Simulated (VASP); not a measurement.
# Fe2ReO4 (Fd-3m) in VASP: single point with PBEsol

Aim: the single point of Fe2ReO4 with PBEsol.

Program: VASP 6.6.1. These are calculated values, not measurements. Logs are shortened: lines on timing, memory, paths and dates and some standing lists are left out, and cuts for length are marked.

## (1) The cell of the first run

Symmetry: Fd-3m, No. 227, cubic system. Conventional cell: a = 8.590 Å, b = 8.590 Å, c = 8.590 Å, α = 90.00°, β = 90.00°, γ = 90.00°. Within 2.7 Å of O (site symmetry 3m) lie 3 Fe at 2.04 Å and 1 Re at 2.07 Å and 3 O at 2.70 Å. Within 2.7 Å of Fe (site symmetry -3m) lie 6 O at 2.04 Å. Re (site symmetry -43m) has 4 O at 2.07 Å within 2.7 Å.

## (2) Single point, PBEsol

The input, INCAR:

```
SYSTEM = Fe2ReO4
ALGO = Fast
EDIFF = 1E-6
ENCUT = 520
GGA = PS
ISIF = 2
ISMEAR = -1
LASPH = .True.
LCHARG = .False.
LREAL = .False.
LWAVE = .False.
NBANDS = 60
NELM = 100
PREC = Accurate
SIGMA = 0.0674
```

The input, KPOINTS:

```
k-points
0
Gamma
  7 7 7
  0 0 0
```

The input, POSCAR:

```
Fe2ReO4
1.0
    0.0000000000      4.2952400500      4.2952400500
    4.2952400500      0.0000000000      4.2952400500
    4.2952400500      4.2952400500      0.0000000000
O Fe Re
8 4 2
Direct
    0.2639000000      0.2639000000      0.2639000000
    0.2917000000      0.7361000000      0.7361000000
    0.2639000000      0.2639000000      0.7083000000
    0.7361000000      0.2917000000      0.7361000000
    0.7083000000      0.2639000000      0.2639000000
    0.7361000000      0.7361000000      0.7361000000
    0.2639000000      0.7083000000      0.2639000000
    0.7361000000      0.7361000000      0.2917000000
    0.5000000000      0.5000000000      0.5000000000
    0.0000000000      0.5000000000      0.5000000000
    0.5000000000      0.5000000000      0.0000000000
    0.5000000000      0.0000000000      0.5000000000
    0.1250000000      0.1250000000      0.1250000000
    0.8750000000      0.8750000000      0.8750000000
```

Potentials or basis: VASP PAW PBE potentials, release 64 (O, Fe, Re).

Command:

```bash
$ cat potpaw_PBE.64/O/POTCAR potpaw_PBE.64/Fe/POTCAR potpaw_PBE.64/Re/POTCAR > POTCAR
$ mpirun -np 1 vasp_std > vasp.out
```

OUTCAR:

```text
SYSTEM = Fe2ReO4
   EDIFF = 1E-6
   ENCUT = 520
   GGA = PS
   ISIF = 2
   ISMEAR = -1
   LASPH = .True.
   LREAL = .False.
   NELM = 100
   PREC = Accurate

 ion  position               nearest neighbor table
   1  0.264  0.264  0.264-  10 2.04  11 2.04  12 2.04  13 2.07
   2  0.292  0.736  0.736-  12 2.04  11 2.04   9 2.04  14 2.07
   3  0.264  0.264  0.708-   9 2.04  10 2.04  12 2.04  13 2.07
   4  0.736  0.292  0.736-  10 2.04   9 2.04  11 2.04  14 2.07
   5  0.708  0.264  0.264-  12 2.04  11 2.04   9 2.04  13 2.07
   6  0.736  0.736  0.736-  10 2.04  11 2.04  12 2.04  14 2.07
   7  0.264  0.708  0.264-  10 2.04   9 2.04  11 2.04  13 2.07
   8  0.736  0.736  0.292-   9 2.04  10 2.04  12 2.04  14 2.07
   9  0.500  0.500  0.500-   3 2.04   8 2.04   4 2.04   5 2.04   7 2.04   2 2.04  10 3.04  11 3.04
                            12 3.04  11 3.04  12 3.04  10 3.04
  10  0.000  0.500  0.500-   4 2.04   7 2.04   1 2.04   6 2.04   3 2.04   8 2.04   9 3.04  11 3.04
                            12 3.04   9 3.04  11 3.04  12 3.04
  11  0.500  0.500  0.000-   1 2.04   2 2.04   4 2.04   5 2.04   6 2.04   7 2.04   9 3.04   9 3.04
                            10 3.04  12 3.04  12 3.04  10 3.04
  12  0.500  0.000  0.500-   2 2.04   5 2.04   3 2.04   1 2.04   6 2.04   8 2.04   9 3.04  11 3.04
                             9 3.04  10 3.04  11 3.04  10 3.04
  13  0.125  0.125  0.125-   3 2.07   5 2.07   7 2.07   1 2.07
  14  0.875  0.875  0.875-   2 2.07   4 2.07   8 2.07   6 2.07

  LATTYP: Found a face centered cubic cell.
 ALAT       =     8.5904801000

  Lattice vectors:

 A1 = (   0.0000000000,   4.2952400500,   4.2952400500)
 A2 = (   4.2952400500,   0.0000000000,   4.2952400500)
 A3 = (   4.2952400500,   4.2952400500,   0.0000000000)

Analysis of symmetry for initial positions (statically):
=====================================================================
 Subroutine PRICEL returns:
 Original cell was already a primitive cell.

 Routine SETGRP: Setting up the symmetry group for a
 face centered cubic supercell.

 Subroutine GETGRP returns: Found 48 space group operations
 (whereof 12 operations were pure point group operations)
 out of a pool of 48 trial point group operations.

The static configuration has the point symmetry D_3d.
 The point group associated with its full space group is O_h .

Analysis of symmetry for dynamics (positions and initial velocities):
=====================================================================
 Subroutine PRICEL returns:
 Original cell was already a primitive cell.

 Routine SETGRP: Setting up the symmetry group for a
 face centered cubic supercell.

 Subroutine GETGRP returns: Found 48 space group operations
 (whereof 12 operations were pure point group operations)
 out of a pool of 48 trial point group operations.

The dynamic configuration has the point symmetry D_3d.
 The point group associated with its full space group is O_h .

 Subroutine INISYM returns: Found 48 space group operations
 (whereof 12 operations are pure point group operations),
 and found     1 'primitive' translations

----------------------------------------------------------------------------------------

                                     Primitive cell

  volume of cell :     158.4865

  direct lattice vectors                    reciprocal lattice vectors
     0.000000000  4.295240050  4.295240050    -0.116407929  0.116407929  0.116407929
     4.295240050  0.000000000  4.295240050     0.116407929 -0.116407929  0.116407929
     4.295240050  4.295240050  0.000000000     0.116407929  0.116407929 -0.116407929

  length of vectors
     6.074386732  6.074386732  6.074386732     0.201624448  0.201624448  0.201624448

  position of ions in fractional coordinates (direct lattice)
     0.263900000  0.263900000  0.263900000
     0.291700000  0.736100000  0.736100000
     0.263900000  0.263900000  0.708300000
     0.736100000  0.291700000  0.736100000
     0.708300000  0.263900000  0.263900000
     0.736100000  0.736100000  0.736100000
     0.263900000  0.708300000  0.263900000
     0.736100000  0.736100000  0.291700000
     0.500000000  0.500000000  0.500000000
     0.000000000  0.500000000  0.500000000
     0.500000000  0.500000000  0.000000000
     0.500000000  0.000000000  0.500000000
[... 32 lines left out ...]
     0.016629704 -0.016629704  0.016629704     0.000000000  0.142857143  0.000000000
     0.016629704  0.016629704 -0.016629704     0.000000000  0.000000000  0.142857143

  Length of vectors
     0.028803493  0.028803493  0.028803493

  Shift w.r.t. Gamma in fractional coordinates (k-lattice)
     0.000000000  0.000000000  0.000000000

 Subroutine IBZKPT returns following result:
 ===========================================

 Found     20 irreducible k-points:

 Following reciprocal coordinates:
            Coordinates               Weight
  0.000000  0.000000  0.000000      1.000000
  0.142857  0.000000  0.000000      8.000000
  0.285714  0.000000  0.000000      8.000000
  0.428571  0.000000  0.000000      8.000000
  0.142857  0.142857  0.000000      6.000000
  0.285714  0.142857  0.000000     24.000000
[... 12 lines left out ...]
 -0.428571  0.428571  0.142857     24.000000
 -0.285714  0.428571  0.142857     24.000000
   k-points           NKPTS =     20   k-points in BZ     NKDIM =     20   number of bands    NBANDS=     60
   number of dos      NEDOS =    301   number of ions     NIONS =     14
   total plane-waves  NPLWV = 110592
   dimension x,y,z NGX =    48 NGY =   48 NGZ =   48
   dimension x,y,z NGXF=    96 NGYF=   96 NGZF=   96
   ions per type =               8   4   2
   NGX,Y,Z   is equivalent  to a cutoff of  13.14, 13.14, 13.14 a.u.
   NGXF,Y,Z  is equivalent  to a cutoff of  26.27, 26.27, 26.27 a.u.
 SYSTEM =  Fe2ReO4
   PREC   = accura    normal or accurate (medium, high low for compatibility)
   ISTART =      0    job   : 0-new  1-cont  2-samecut
   ICHARG =      2    charge: 1-file 2-atom 10-const
   ISPIN  =      1    spin polarized calculation?
   LNONCOLLINEAR =      F non collinear calculations
   LSORBIT =      F    spin-orbit coupling
   LASPH  =      T    aspherical Exc in radial PAW
   ENCUT  =  520.0 eV  38.22 Ry    6.18 a.u.  11.29 11.29 11.29*2*pi/ulx,y,z
   NELM   =    100;   NELMIN=  2; NELMDL= -5     # of ELM steps
   EDIFF  = 0.1E-05   stopping-criterion for ELM
   LREAL  =      F    real-space projection
   EDIFFG = 0.1E-04   stopping-criterion for IOM
   NSW    =      0    number of steps for IOM
   IBRION =     -1    ionic relax: 0-MD 1-quasi-New 2-CG
   NFREE  =      0    steps in history (QN), initial steepest desc. (CG)
   ISIF   =      2    stress and relaxation
   ISYM   =      2    0-nonsym 1-usesym 2-fastsym
   POTIM  = 0.5000    time-step for ionic-motion
   TEBEG  =    0.0;   TEEND  =   0.0 temperature during run
   PSTRESS=    0.0 pullay stress
   NELECT =      94.0000    total number of electrons
   NUPDOWN=      -1.0000    fix difference up-down
   EMIN   =  10.00;   EMAX   =-10.00  energy-range for DOS
   EFERMI =   0.00;   METHOD = LEGACY
   ISMEAR =    -1;   SIGMA  =   0.07  broadening in eV -4-tet -1-fermi 0-gaus
   EFERMI_NEDOS =   21; number of points for ismear=-14 and -15
   IALGO  =     68    algorithm
   IMIX   =      4    mixing-type and parameters
     AMIX     =   0.40;   BMIX     =  1.00
     AMIX_MAG =   1.60;   BMIX_MAG =  1.00
  volume/ion in A,a.u.               =      11.32        76.39
  Fermi-wavevector in a.u.,A,eV,Ry     =   1.375477  2.599275 25.741367  1.891937
  Thomas-Fermi vector in A             =   2.500809
   LORBIT       =      0    0 simple, 1 ext, 2 COOP (PROOUT), +10 PAW based schemes
   GGA     = PS    functional components
   LHFCALC =     F    Hartree Fock is set to
   AEXX    =    0.0000 exact exchange contribution
   IVDW    =     0    specifies the selected vdW correction
   LEPSILON=     F    determine dielectric tensor
   LRPA    =     F    only Hartree local field effects (RPA)
 non-spin polarized calculation
 RMM-DIIS sequential band-by-band and
  energy-cutoff  :      520.00
  volume of cell :      158.49
 maximum number of plane-waves:      4294
 NGX is ok and might be reduce to    48
   NGX = 23   NGY = 23   NGZ = 23

 number of electron      93.9999985 magnetization

 Free energy of the ion-electron system (eV)
  ---------------------------------------------------
  ext. energy  EPLUGINS =         0.00000000
  ---------------------------------------------------
  free energy    TOTEN  =      -112.26084466 eV

  energy without entropy =     -111.93682489  energy(sigma->0) =     -112.09883477

 E-fermi :   4.7374     XC(G=0): -11.8309

 val. band max:        4.7368455802   @ k =   0.4286   0.1429   0.0000
 cond. band min:       4.7379114595   @ k =   0.2857   0.2857   0.0000
 fundamental gap:      0.0010658793
 Fermi energy:         4.7373828478

 k-point     1 :       0.0000    0.0000    0.0000
  band No.  band energies     occupation
      1     -15.8837      2.00000
      2     -14.9025      2.00000
      3     -14.6522      2.00000
      4     -14.6522      2.00000
      5     -14.6522      2.00000
      6     -14.6516      2.00000
[... 1229 lines left out ...]
     58       6.4517      0.00000
     59       6.6368      0.00000
 [bands above 59 left out]

------------------------ aborting loop because EDIFF is reached ----------------------------------------

  FORCE on cell =-STRESS in cart. coord.  units (eV):
  Direction    XX          YY          ZZ          XY          YZ          ZX
  --------------------------------------------------------------------------------------
  -------------------------------------------------------------------------------------
  Total      -28.1527616    -28.1527616    -28.1527616      0.0000000     -0.0000000      0.0000000
  in kB     -284.6028655   -284.6028655   -284.6028655      0.0000000     -0.0000000      0.0000000
  external PRESSURE =    -284.6028655 kB  Pullay stress =       0.0000000 kB

 VOLUME and BASIS-vectors are now :
 -----------------------------------------------------------------------------
  energy-cutoff  :      520.00
  volume of cell :      158.49
      direct lattice vectors                 reciprocal lattice vectors
     0.000000000  4.295240050  4.295240050    -0.116407929  0.116407929  0.116407929
     4.295240050  0.000000000  4.295240050     0.116407929 -0.116407929  0.116407929
     4.295240050  4.295240050  0.000000000     0.116407929  0.116407929 -0.116407929

 POSITION                                       TOTAL-FORCE (eV/Angst)
 -----------------------------------------------------------------------------------
      2.26703      2.26703      2.26703        -0.455915     -0.455915     -0.455915
      6.32345      4.41465      4.41465         0.455915     -0.455915     -0.455915
      4.17583      4.17583      2.26703         0.455915      0.455915     -0.455915
      4.41465      6.32345      4.41465        -0.455915      0.455915     -0.455915
      2.26703      4.17583      4.17583        -0.455915      0.455915      0.455915
      6.32345      6.32345      6.32345         0.455915      0.455915      0.455915
      4.17583      2.26703      4.17583         0.455915     -0.455915      0.455915
      4.41465      4.41465      6.32345        -0.455915     -0.455915      0.455915
      4.29524      4.29524      4.29524        -0.000000      0.000000      0.000000
      4.29524      2.14762      2.14762        -0.000000      0.000000      0.000000
      2.14762      2.14762      4.29524        -0.000000      0.000000      0.000000
      2.14762      4.29524      2.14762        -0.000000      0.000000      0.000000
      1.07381      1.07381      1.07381        -0.000000      0.000000      0.000000
      7.51667      7.51667      7.51667        -0.000000      0.000000      0.000000
 -----------------------------------------------------------------------------------
    total drift:                               -0.000000     -0.000000      0.000000

  FREE ENERGIE OF THE ION-ELECTRON SYSTEM (eV)
  ---------------------------------------------------
  free  energy   TOTEN  =      -112.2608446566 eV

  energy  without entropy=     -111.9368248922  energy(sigma->0) =     -112.09883477
```

Run time: 11 min. Hardware: 1 thread of AMD EPYC 9R45 (Zen 5), shared host; peak memory 0.39 GiB.

Results:

| Property | Result |
| --- | --- |
| Free energy | -112.2608 eV |
| Pressure | -28.5 GPa |
| Largest force | 0.790 eV/Å |
| Band gap on the k mesh | zero (bands 47 and 48 overlap by 0.22 eV) |

Forces on the atoms (eV/Å):
```
O   -0.456 -0.456 -0.456
O    0.456 -0.456 -0.456
O    0.456  0.456 -0.456
O   -0.456  0.456 -0.456
O   -0.456  0.456  0.456
O    0.456  0.456  0.456
O    0.456 -0.456  0.456
O   -0.456 -0.456  0.456
Fe   0.000  0.000  0.000
Fe   0.000  0.000  0.000
Fe   0.000  0.000  0.000
Fe   0.000  0.000  0.000
Re   0.000  0.000  0.000
Re   0.000  0.000  0.000
```

Levels at points of the mesh, in eV from the Fermi level:
```
           k point  band 43  band 44  band 45  band 46  band 47  band 48  band 49  band 50  band 51  band 52
(0.00, 0.00, 0.00)    -0.19    -0.19    -0.19    -0.19    -0.11    -0.11    -0.11    -0.07    -0.07     0.68
```

Caveat: the cell stands under tension; the PAW data sets were made with another functional, which shifts forces and pressure a little; spin-orbit coupling is left out, which moves the levels of the heavy elements; the run has no spin polarisation; semilocal functionals often make such compounds metallic where correlation or magnetic order opens a gap, which also shifts bond lengths. With open d or f shells a metallic result of PBEsol can be an artefact of self-interaction; +U or a hybrid may open a gap.
